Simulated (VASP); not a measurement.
# MgO (P6_3/mmc) in VASP: single point with LDA

Aim: the single point of MgO with LDA.

Everything below comes from runs of VASP 6.6.1. Logs are shortened: lines on timing, memory, paths and dates and some standing lists are left out, and cuts for length are marked.

## (1) The cell of the first run

It takes space group P6_3/mmc (No. 194, hexagonal). Conventional cell: a = 3.452 Å, b = 3.452 Å, c = 4.140 Å, α = 90.00°, β = 90.00°, γ = 120.00°. Mg (site symmetry -6m2) has 5 O at 1.99 to 2.07 Å within 2.6 Å. Within 2.6 Å of O (site symmetry -6m2) lie 5 Mg at 1.99 to 2.07 Å.

## (2) Single point, LDA

File INCAR:

```
SYSTEM = MgO
PREC = Accurate
ENCUT = 840
EDIFF = 1E-6
ISMEAR = 0
SIGMA = 0.02
LREAL = .False.
LASPH = .True.
NELM = 120
ALGO = Normal
ISIF = 2
LWAVE = .False.
LCHARG = .True.
LELF = .True.
LVHAR = .True.
NBANDS = 24
GGA_COMPAT = .False.
```

File KPOINTS:

```
Automatic mesh
0
Gamma
  9 9 6
  0 0 0
```

File POSCAR:

```
MgO
1.0
    3.4517839558      0.0000000000      0.0000000000
   -1.7258919779      2.9893325941      0.0000000000
    0.0000000000      0.0000000000      4.1396492268
Mg O
2 2
Direct
    0.6666666667      0.3333333333      0.7500000000
    0.3333333333      0.6666666667      0.2500000000
    0.6666666667      0.3333333333      0.2500000000
    0.3333333333      0.6666666667      0.7500000000
```

Potentials or basis: VASP PAW LDA potentials, release 64 (Mg_sv, O).

Launch:

```bash
$ cat potpaw_LDA.64/Mg_sv/POTCAR potpaw_LDA.64/O/POTCAR > POTCAR
$ mpirun -np 1 vasp_std > vasp.out
```

OUTCAR:

```text
SYSTEM = MgO
   PREC = Accurate
   ENCUT = 840
   EDIFF = 1E-6
   ISMEAR = 0
   LREAL = .False.
   LASPH = .True.
   NELM = 120
   ISIF = 2

 ion  position               nearest neighbor table
   1  0.667  0.333  0.750-   4 1.99   4 1.99   4 1.99   3 2.07   3 2.07
   2  0.333  0.667  0.250-   3 1.99   3 1.99   3 1.99   4 2.07   4 2.07
   3  0.667  0.333  0.250-   2 1.99   2 1.99   2 1.99   1 2.07   1 2.07
   4  0.333  0.667  0.750-   1 1.99   1 1.99   1 1.99   2 2.07   2 2.07

  LATTYP: Found a hexagonal cell.
 ALAT       =     3.4517839558
 C/A-ratio  =     1.1992781935

  Lattice vectors:

 A1 = (   3.4517839558,   0.0000000000,   0.0000000000)
 A2 = (  -1.7258919779,   2.9893325941,   0.0000000000)
 A3 = (   0.0000000000,   0.0000000000,   4.1396492268)

Analysis of symmetry for initial positions (statically):
=====================================================================
 Subroutine PRICEL returns:
 Original cell was already a primitive cell.

 Routine SETGRP: Setting up the symmetry group for a
 hexagonal supercell.

 Subroutine GETGRP returns: Found 24 space group operations
 (whereof 12 operations were pure point group operations)
 out of a pool of 24 trial point group operations.

The static configuration has the point symmetry D_3d.
 The point group associated with its full space group is D_6h.

Analysis of symmetry for dynamics (positions and initial velocities):
=====================================================================
 Subroutine PRICEL returns:
 Original cell was already a primitive cell.

 Routine SETGRP: Setting up the symmetry group for a
 hexagonal supercell.

 Subroutine GETGRP returns: Found 24 space group operations
 (whereof 12 operations were pure point group operations)
 out of a pool of 24 trial point group operations.

The dynamic configuration has the point symmetry D_3d.
 The point group associated with its full space group is D_6h.

 Subroutine INISYM returns: Found 24 space group operations
 (whereof 12 operations are pure point group operations),
 and found     1 'primitive' translations

----------------------------------------------------------------------------------------

                                     Primitive cell

  volume of cell :      42.7151

  direct lattice vectors                    reciprocal lattice vectors
     3.451783956  0.000000000  0.000000000     0.289705269  0.167261415  0.000000000
    -1.725891978  2.989332594  0.000000000     0.000000000  0.334522830  0.000000000
     0.000000000  0.000000000  4.139649227     0.000000000  0.000000000  0.241566361

  length of vectors
     3.451783956  3.451783956  4.139649227     0.334522830  0.334522830  0.241566361

  position of ions in fractional coordinates (direct lattice)
     0.666666667  0.333333333  0.750000000
     0.333333333  0.666666667  0.250000000
     0.666666667  0.333333333  0.250000000
     0.333333333  0.666666667  0.750000000

  ion indices of the primitive-cell ions
   primitive index   ion index
                 1           1
                 2           2
                 3           3
                 4           4

----------------------------------------------------------------------------------------

 KPOINTS: Automatic mesh

Automatic generation of k-mesh.
 Grid dimensions read from file:
 generate k-points for:    9    9    6

 Generating k-lattice:

  Cartesian coordinates                     Fractional coordinates (reciprocal lattice)
     0.032189474  0.018584602  0.000000000     0.111111111  0.000000000  0.000000000
     0.000000000  0.037169203  0.000000000     0.000000000  0.111111111  0.000000000
     0.000000000  0.000000000  0.040261060     0.000000000  0.000000000  0.166666667

  Length of vectors
     0.037169203  0.037169203  0.040261060

  Shift w.r.t. Gamma in fractional coordinates (k-lattice)
     0.000000000  0.000000000  0.000000000

 Subroutine IBZKPT returns following result:
 ===========================================

 Found     48 irreducible k-points:

 Following reciprocal coordinates:
            Coordinates               Weight
  0.000000  0.000000  0.000000      1.000000
  0.111111 -0.000000  0.000000      6.000000
  0.222222 -0.000000  0.000000      6.000000
  0.333333  0.000000  0.000000      6.000000
  0.444444 -0.000000  0.000000      6.000000
  0.111111  0.111111  0.000000      6.000000
[... 16 lines left out ...]
  0.333333  0.222222  0.166667     24.000000
  0.333333  0.333333  0.166667      4.000000
 [... further k-points ...]
   k-points           NKPTS =     48   k-points in BZ     NKDIM =     48   number of bands    NBANDS=     24
   number of dos      NEDOS =    301   number of ions     NIONS =      4
   total plane-waves  NPLWV =  51840
   dimension x,y,z NGX =    36 NGY =   36 NGZ =   40
   dimension x,y,z NGXF=    72 NGYF=   72 NGZF=   80
   ions per type =               2   2
   NGX,Y,Z   is equivalent  to a cutoff of  17.34, 17.34, 16.06 a.u.
   NGXF,Y,Z  is equivalent  to a cutoff of  34.68, 34.68, 32.13 a.u.
 SYSTEM =  MgO
   PREC   = accura    normal or accurate (medium, high low for compatibility)
   ISTART =      0    job   : 0-new  1-cont  2-samecut
   ICHARG =      2    charge: 1-file 2-atom 10-const
   ISPIN  =      1    spin polarized calculation?
   LNONCOLLINEAR =      F non collinear calculations
   LSORBIT =      F    spin-orbit coupling
   LASPH  =      T    aspherical Exc in radial PAW
   ENCUT  =  840.0 eV  61.74 Ry    7.86 a.u.   8.16  8.16  9.78*2*pi/ulx,y,z
   NELM   =    120;   NELMIN=  2; NELMDL= -5     # of ELM steps
   EDIFF  = 0.1E-05   stopping-criterion for ELM
   LREAL  =      F    real-space projection
   EDIFFG = 0.1E-04   stopping-criterion for IOM
   NSW    =      0    number of steps for IOM
   IBRION =     -1    ionic relax: 0-MD 1-quasi-New 2-CG
   NFREE  =      0    steps in history (QN), initial steepest desc. (CG)
   ISIF   =      2    stress and relaxation
   ISYM   =      2    0-nonsym 1-usesym 2-fastsym
   POTIM  = 0.5000    time-step for ionic-motion
   TEBEG  =    0.0;   TEEND  =   0.0 temperature during run
   PSTRESS=    0.0 pullay stress
   NELECT =      32.0000    total number of electrons
   NUPDOWN=      -1.0000    fix difference up-down
   EMIN   =  10.00;   EMAX   =-10.00  energy-range for DOS
   EFERMI =   0.00;   METHOD = LEGACY
   ISMEAR =     0;   SIGMA  =   0.02  broadening in eV -4-tet -1-fermi 0-gaus
   EFERMI_NEDOS =   21; number of points for ismear=-14 and -15
   IALGO  =     38    algorithm
   IMIX   =      4    mixing-type and parameters
     AMIX     =   0.40;   BMIX     =  1.00
     AMIX_MAG =   1.60;   BMIX_MAG =  1.00
  volume/ion in A,a.u.               =      10.68        72.06
  Fermi-wavevector in a.u.,A,eV,Ry     =   1.486840  2.809721 30.078324  2.210694
  Thomas-Fermi vector in A             =   2.600076
   LORBIT       =      0    0 simple, 1 ext, 2 COOP (PROOUT), +10 PAW based schemes
   GGA     = CA    functional components
   LHFCALC =     F    Hartree Fock is set to
   AEXX    =    0.0000 exact exchange contribution
   IVDW    =     0    specifies the selected vdW correction
   LEPSILON=     F    determine dielectric tensor
   LRPA    =     F    only Hartree local field effects (RPA)
 non-spin polarized calculation
 Gauss-broadening in eV      SIGMA  =   0.02
  energy-cutoff  :      840.00
  volume of cell :       42.72
 maximum number of plane-waves:      2382
 NGX is ok and might be reduce to    36

 number of electron      32.0000003 magnetization

 Free energy of the ion-electron system (eV)
  ---------------------------------------------------
  ext. energy  EPLUGINS =         0.00000000
  ---------------------------------------------------
  free energy    TOTEN  =       -26.14988904 eV

  energy without entropy =      -26.14988904  energy(sigma->0) =      -26.14988904

 E-fermi :   1.9506     XC(G=0): -11.0314

 val. band max:        1.6135210461   @ k =   0.0000   0.0000   0.0000
 cond. band min:       5.1032399379   @ k =   0.0000   0.0000   0.0000
 fundamental gap:      3.4897188918
 Fermi energy:         1.9505556438

 k-point     1 :       0.0000    0.0000    0.0000
  band No.  band energies     occupation
      1     -69.5905      2.00000
      2     -69.5746      2.00000
      3     -37.1267      2.00000
      4     -37.1009      2.00000
      5     -37.1009      2.00000
      6     -37.0690      2.00000
[... 16 lines left out ...]
     23      17.1327      0.00000
     24      17.2927      0.00000

 k-point     2 :       0.1111   -0.0000    0.0000
  band No.  band energies     occupation
      1     -69.5899      2.00000
      2     -69.5748      2.00000
      3     -37.1241      2.00000
      4     -37.1027      2.00000
      5     -37.1021      2.00000
      6     -37.0719      2.00000
[... 16 lines left out ...]
     23      16.6419      0.00000
     24      16.7738      0.00000

 k-point     3 :       0.2222   -0.0000    0.0000
  band No.  band energies     occupation
      1     -69.5884      2.00000
      2     -69.5758      2.00000
      3     -37.1168      2.00000
      4     -37.1073      2.00000
      5     -37.1053      2.00000
      6     -37.0792      2.00000
[... 16 lines left out ...]
     23      15.7608      0.00000
     24      16.2672      0.00000

 k-point     4 :       0.3333    0.0000    0.0000
  band No.  band energies     occupation
      1     -69.5864      2.00000
      2     -69.5774      2.00000
      3     -37.1126      2.00000
      4     -37.1087      2.00000
      5     -37.1066      2.00000
      6     -37.0876      2.00000
[... 16 lines left out ...]
     23      15.7172      0.00000
     24      16.3208      0.00000

 k-point     5 :       0.4444   -0.0000    0.0000
  band No.  band energies     occupation
      1     -69.5845      2.00000
      2     -69.5787      2.00000
      3     -37.1160      2.00000
      4     -37.1108      2.00000
      5     -37.0970      2.00000
      6     -37.0930      2.00000
[... 16 lines left out ...]
     23      16.2435      0.00000
     24      16.4419      0.00000

 k-point     6 :       0.1111    0.1111    0.0000
  band No.  band energies     occupation
      1     -69.5889      2.00000
      2     -69.5755      2.00000
      3     -37.1192      2.00000
      4     -37.1053      2.00000
      5     -37.1050      2.00000
      6     -37.0768      2.00000
[... 16 lines left out ...]
     23      16.1279      0.00000
     24      16.1680      0.00000
[... 379 lines left out ...]
 k-point    21 :       0.4444    0.1111    0.1667
  band No.  band energies     occupation
      1     -69.5835      2.00000
      2     -69.5795      2.00000
      3     -37.1260      2.00000
      4     -37.1101      2.00000
      5     -37.1073      2.00000
      6     -37.0792      2.00000
[... 16 lines left out ...]
     23      15.6285      0.00000
     24      16.7838      0.00000

 k-point    22 :       0.2222    0.2222    0.1667
  band No.  band energies     occupation
      1     -69.5848      2.00000
      2     -69.5787      2.00000
      3     -37.1231      2.00000
      4     -37.1130      2.00000
      5     -37.1009      2.00000
      6     -37.0833      2.00000
[... 16 lines left out ...]
     23      15.9945      0.00000
     24      17.1831      0.00000

 k-point    23 :       0.3333    0.2222    0.1667
  band No.  band energies     occupation
      1     -69.5831      2.00000
      2     -69.5800      2.00000
      3     -37.1220      2.00000
      4     -37.1148      2.00000
      5     -37.1086      2.00000
      6     -37.0756      2.00000
[... 16 lines left out ...]
     23      15.7818      0.00000
     24      17.3709      0.00000

 k-point    24 :       0.3333    0.3333    0.1667
  band No.  band energies     occupation
      1     -69.5814      2.00000
      2     -69.5814      2.00000
      3     -37.1170      2.00000
      4     -37.1156      2.00000
      5     -37.1156      2.00000
      6     -37.0737      2.00000
[... 16 lines left out ...]
     23      15.6300      0.00000
     24      18.2015      0.00000

 [... further k-points ...]

------------------------ aborting loop because EDIFF is reached ----------------------------------------

  FORCE on cell =-STRESS in cart. coord.  units (eV):
  Direction    XX          YY          ZZ          XY          YZ          ZX
  --------------------------------------------------------------------------------------
  -------------------------------------------------------------------------------------
  Total        0.1192415      0.1192415      0.1074430      0.0000000      0.0000000     -0.0000000
  in kB        4.4725658      4.4725658      4.0300204      0.0000000      0.0000000     -0.0000000
  external PRESSURE =       4.3250506 kB  Pullay stress =       0.0000000 kB

 VOLUME and BASIS-vectors are now :
 -----------------------------------------------------------------------------
  energy-cutoff  :      840.00
  volume of cell :       42.72
      direct lattice vectors                 reciprocal lattice vectors
     3.451783956  0.000000000  0.000000000     0.289705269  0.167261415  0.000000000
    -1.725891978  2.989332594  0.000000000     0.000000000  0.334522830  0.000000000
     0.000000000  0.000000000  4.139649227     0.000000000  0.000000000  0.241566361

 POSITION                                       TOTAL-FORCE (eV/Angst)
 -----------------------------------------------------------------------------------
      1.72589      0.99644      3.10474        -0.000000      0.000000     -0.000000
     -0.00000      1.99289      1.03491         0.000000     -0.000000      0.000000
      1.72589      0.99644      1.03491        -0.000000      0.000000     -0.000000
     -0.00000      1.99289      3.10474         0.000000      0.000000     -0.000000
 -----------------------------------------------------------------------------------
    total drift:                               -0.000000      0.000000     -0.000000

  FREE ENERGIE OF THE ION-ELECTRON SYSTEM (eV)
  ---------------------------------------------------
  free  energy   TOTEN  =       -26.1498890386 eV

  energy  without entropy=      -26.1498890386  energy(sigma->0) =      -26.14988904
```

Wall time 46 s (1 thread of Intel Xeon Platinum 8488C (Sapphire Rapids), shared host); peak memory 0.23 GiB.

Results:

```yaml
Free_energy: -26.1499 eV
Pressure: 0.4 GPa
Band_gap_on_the_k_mesh: 3.49 eV
```
